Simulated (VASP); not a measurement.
W, 1 atom in the cell. The structure is cubic, space group Pm-3m (No. 221). Conventional cell: a = 2.593 Å, b = 2.593 Å, c = 2.593 Å, α = 90.00°, β = 90.00°, γ = 90.00°. W (site symmetry m-3m) has 6 W at 2.59 Å within 3.4 Å. This isn't the form of W at room conditions, which is bcc.

```yaml
Program: VASP 6.6.1
Task: single point
Functional: LDA
Potentials_or_basis: VASP PAW LDA potentials, release 64 (W_sv)
Cutoff: 500 eV
k_mesh: 12 × 12 × 12
Occupations: fermi-dirac, width 0.1 eV
Spin: non-collinear spin, zero start, spin-orbit coupling
Starting_moments: "[[0.0, 0.0, 0.0]] μB"
Dipole_correction: no
Further_INCAR_settings: ALGO = Normal; EDIFF = 1e-06; NBANDS = 25
```

Potentials or basis: VASP PAW LDA potentials, release 64 (W_sv).

Launch:

```sh
$ cat potpaw_LDA.64/W_sv/POTCAR > POTCAR
$ mpirun -np 1 vasp_ncl > vasp.out
```

Hardware: 1 thread of Intel Xeon 8481C, with other jobs on the host.

Problem. How long does it take, and how much memory?

Solution. Run time: 48 s on 1 thread of Intel Xeon 8481C (shared host), peak memory 0.18 GiB. Counts: scf iterations 11, k points 84.
